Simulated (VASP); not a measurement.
# HfS2 (t.pb) in VASP: single point with PBE+D3(BJ)

Aim: the single point of HfS2 (t.pb) with PBE+D3(BJ).

All numbers are computed with VASP 6.6.1; they aren't measurements. Logs are shortened: lines on timing, memory, paths and dates and some standing lists are left out, and cuts for length are marked.

### 1 The cell of the first run

The cell holds a slab with vacuum, 3 atoms: a = 3.618 Å, b = 3.618 Å, c = 34.095 Å, α = 90.00°, β = 90.00°, γ = 120.00°.

### 2 Single point, PBE+D3(BJ)

INCAR

```
  PREC = Accurate
  ENCUT = 400
  EDIFF = 1E-6
  ISMEAR = 0
  SIGMA = 0.04
  LREAL = False
  LASPH = True
  NELM = 120
  ALGO = Normal
  ISIF = 2
  LWAVE = False
  LCHARG = False
  LDIPOL = True
  IDIPOL = 3
  DIPOL = 0.5 0.5 0.752
  GGA = PE
  IVDW = 12
  NBANDS = 18
  GGA_COMPAT = False
  NELMDL = -8
```

KPOINTS

```
Automatic mesh
0
Gamma
  12 12 1
```

POSCAR

```
HfS2
1.0
    3.6178544833      0.0000000000      0.0000000000
   -1.8089272417      3.1331538897      0.0000000000
    0.0000000000      0.0000000000     34.0954311455
S Hf
2 1
Direct
    0.3333333333      0.6666666667      0.7083756899
    0.6666666667      0.3333333333      0.7943265902
    1.0000000000      0.0000000000      0.7519697307
```

Potentials or basis: VASP PAW PBE potentials, release 64 (S, Hf_pv).

The run is started by

```
cat potpaw_PBE.64/S/POTCAR potpaw_PBE.64/Hf_pv/POTCAR > POTCAR
mpirun -np 1 vasp_std > vasp.out
```

OUTCAR:

```text
PREC = Accurate
   ENCUT = 400
   EDIFF = 1E-6
   ISMEAR = 0
   LREAL = False
   LASPH = True
   NELM = 120
   ISIF = 2
   GGA = PE
   IVDW = 12
   NELMDL = -8
 IVDW          = 12

 ion  position               nearest neighbor table
   1  0.333  0.667  0.708-   3 2.56   3 2.56   3 2.56
   2  0.667  0.333  0.794-   3 2.54   3 2.54   3 2.54
   3  0.000  0.000  0.752-   2 2.54   2 2.54   2 2.54   1 2.56   1 2.56   1 2.56

  LATTYP: Found a hexagonal cell.
 ALAT       =     3.6178544833
 C/A-ratio  =     9.4242129701

  Lattice vectors:

 A1 = (   3.6178544833,   0.0000000000,   0.0000000000)
 A2 = (  -1.8089272417,   3.1331538897,   0.0000000000)
 A3 = (   0.0000000000,   0.0000000000,  34.0954311455)

Analysis of symmetry for initial positions (statically):
=====================================================================
 Subroutine PRICEL returns:
 Original cell was already a primitive cell.

 Routine SETGRP: Setting up the symmetry group for a
 hexagonal supercell.

 Subroutine GETGRP returns: Found  6 space group operations
 (whereof  6 operations were pure point group operations)
 out of a pool of 24 trial point group operations.

The static configuration has the point symmetry C_3v.

Analysis of symmetry for dynamics (positions and initial velocities):
=====================================================================
 Subroutine PRICEL returns:
 Original cell was already a primitive cell.

 Routine SETGRP: Setting up the symmetry group for a
 hexagonal supercell.

 Subroutine GETGRP returns: Found  6 space group operations
 (whereof  6 operations were pure point group operations)
 out of a pool of 24 trial point group operations.

The dynamic configuration has the point symmetry C_3v.

 Subroutine INISYM returns: Found  6 space group operations
 (whereof  6 operations are pure point group operations),
 and found     1 'primitive' translations

----------------------------------------------------------------------------------------

                                     Primitive cell

  volume of cell :     386.4818

  direct lattice vectors                    reciprocal lattice vectors
     3.617854483  0.000000000  0.000000000     0.276406916  0.159583607  0.000000000
    -1.808927242  3.133153890  0.000000000     0.000000000  0.319167215  0.000000000
     0.000000000  0.000000000 34.095431146     0.000000000  0.000000000  0.029329443

  length of vectors
     3.617854483  3.617854483 34.095431146     0.319167215  0.319167215  0.029329443

  position of ions in fractional coordinates (direct lattice)
[... 81 lines left out ...]
   ISIF   =      2    stress and relaxation
   ISYM   =      2    0-nonsym 1-usesym 2-fastsym
   POTIM  = 0.5000    time-step for ionic-motion
   TEBEG  =    0.0;   TEEND  =   0.0 temperature during run
   PSTRESS=    0.0 pullay stress
   NELECT =      22.0000    total number of electrons
   NUPDOWN=      -1.0000    fix difference up-down
   EMIN   =  10.00;   EMAX   =-10.00  energy-range for DOS
   EFERMI =   0.00;   METHOD = LEGACY
   ISMEAR =     0;   SIGMA  =   0.04  broadening in eV -4-tet -1-fermi 0-gaus
   EFERMI_NEDOS =   21; number of points for ismear=-14 and -15
   IALGO  =     38    algorithm
   IMIX   =      4    mixing-type and parameters
     AMIX     =   0.40;   BMIX     =  1.00
     AMIX_MAG =   1.60;   BMIX_MAG =  1.00
  volume/ion in A,a.u.               =     128.83       869.37
  Fermi-wavevector in a.u.,A,eV,Ry     =   0.629757  1.190067  5.395980  0.396593
  Thomas-Fermi vector in A             =   1.692155
   LORBIT       =      0    0 simple, 1 ext, 2 COOP (PROOUT), +10 PAW based schemes
   GGA     = PE    functional components
   LHFCALC =     F    Hartree Fock is set to
   AEXX    =    0.0000 exact exchange contribution
   IVDW    =    12    specifies the selected vdW correction
   LEPSILON=     F    determine dielectric tensor
   LRPA    =     F    only Hartree local field effects (RPA)
 non-spin polarized calculation
 Gauss-broadening in eV      SIGMA  =   0.04
  energy-cutoff  :      400.00
  volume of cell :      386.48
 maximum number of plane-waves:      7068
 NGX is ok and might be reduce to    24
   NGX = 11   NGY = 11   NGZ =111

 number of electron      22.0000003 magnetization

 dipolmoment           0.000000      0.000000     -0.008694 electrons x Angstroem

 Free energy of the ion-electron system (eV)
  ---------------------------------------------------
  ext. energy  EPLUGINS =         0.00000000
  ---------------------------------------------------
  free energy    TOTEN  =       -22.91391707 eV

  energy without entropy =      -22.91391707  energy(sigma->0) =      -22.91391707

 E-fermi :  -4.4935     XC(G=0):  -1.9776

 val. band max:       -4.6812454211   @ k =   0.0000   0.0000   0.0000
 cond. band min:      -3.4896758297   @ k =   0.5000   0.0000   0.0000
 fundamental gap:      1.1915695914
 Fermi energy:        -4.4935268075

 k-point     1 :       0.0000    0.0000    0.0000
  band No.  band energies     occupation
      1     -35.3619      2.00000
      2     -35.2528      2.00000
      3     -35.2528      2.00000
      4     -17.5250      2.00000
      5     -16.1561      2.00000
      6      -8.8099      2.00000
[... 376 lines left out ...]
      5     -15.9817      2.00000
      6      -8.4187      2.00000
[... 10 lines left out ...]
     17       3.2004      0.00000
     18       4.4698      0.00000

------------------------ aborting loop because EDIFF is reached ----------------------------------------

 vacuum level on the upper side and lower side of the slab       (xc-potential included)        -0.189        -0.054

 Edisp (eV)   -0.68392

 E8    (eV) :    -0.3141

  FORCE on cell =-STRESS in cart. coord.  units (eV):
  Direction    XX          YY          ZZ          XY          YZ          ZX
  --------------------------------------------------------------------------------------
  -------------------------------------------------------------------------------------
  Total      -0.43340    -0.43340    -0.55740     0.00000    -0.00000     0.00000
  in kB      -1.79668    -1.79668    -2.31072     0.00000    -0.00000     0.00000
  external pressure =       -1.97 kB  Pullay stress =        0.00 kB

 VOLUME and BASIS-vectors are now :
 -----------------------------------------------------------------------------
  energy-cutoff  :      400.00
  volume of cell :      386.48
      direct lattice vectors                 reciprocal lattice vectors
     3.617854483  0.000000000  0.000000000     0.276406916  0.159583607  0.000000000
    -1.808927242  3.133153890  0.000000000     0.000000000  0.319167215  0.000000000
     0.000000000  0.000000000 34.095431146     0.000000000  0.000000000  0.029329443

 POSITION                                       TOTAL-FORCE (eV/Angst)
 -----------------------------------------------------------------------------------
     -0.00000      2.08877     24.15237        -0.000000      0.000000      0.365419
      1.80893      1.04438     27.08291         0.000000     -0.000000      0.008525
      0.00000      0.00000     25.63873         0.000000      0.000000     -0.373944
 -----------------------------------------------------------------------------------
    total drift:                                0.000000      0.000000     -0.000106

  FREE ENERGIE OF THE ION-ELECTRON SYSTEM (eV)
  ---------------------------------------------------
  free  energy   TOTEN  =       -23.5978387856 eV

  energy  without entropy=      -23.5978387856  energy(sigma->0) =      -23.59783879

 vacuum level on the upper side and lower side of the slab         1.526         1.662
```

OSZICAR:

```text
N       E                     dE             d eps       ncg     rms          rms(c)
DAV:   1     0.103200322318E+03    0.10320E+03   -0.79984E+03   868   0.685E+02
DAV:   2    -0.108666110113E+02   -0.11407E+03   -0.10926E+03   926   0.152E+02
DAV:   3    -0.245519513469E+02   -0.13685E+02   -0.13636E+02   970   0.531E+01
[... 18 lines left out ...]
DAV:  22    -0.229139050552E+02   -0.36805E-04   -0.10995E-06   738   0.278E-03    0.249E-03
DAV:  23    -0.229139093448E+02   -0.42896E-05   -0.45887E-08   806   0.796E-04    0.254E-03
DAV:  24    -0.229139127102E+02   -0.33654E-05   -0.29085E-08   734   0.565E-04    0.107E-03
DAV:  25    -0.229139167143E+02   -0.40041E-05   -0.10152E-07   718   0.821E-04    0.479E-04
DAV:  26    -0.229139170694E+02   -0.35511E-06   -0.38446E-09   768   0.220E-04
   1 F= -.23597839E+02 E0= -.23597839E+02  d E =-.853634E-13
```

stdout:

```text
POSCAR found type information on POSCAR S Hf
 POSCAR found :  2 types and       3 ions
 scaLAPACK will be used
 LDA part: xc-table for (Slater+PW92), standard interpolation
 POSCAR, INCAR and KPOINTS ok, starting setup
 FFT: planning ... GRIDC
 FFT: planning ... GRID_SOFT
 FFT: planning ... GRID
 WAVECAR not read
 entering main loop
```

It took 2 min on 1 thread of Intel Xeon Platinum 8375C at 2.90GHz (Ice Lake), shared host; peak memory 0.36 GiB.

Results:

- Free energy: -23.5978 eV
- Largest force: 0.374 eV/Å
- Band gap on the k mesh: 1.19 eV, indirect (least direct gap 2.07 eV)
- Dispersion energy per atom: -0.228 eV

Forces in eV/Å, atoms in the order of the input:
```
S    0.000  0.000  0.365
S    0.000  0.000  0.009
Hf   0.000  0.000 -0.374
```

Caveat: spin-orbit coupling is left out, which moves the levels of the heavy elements.
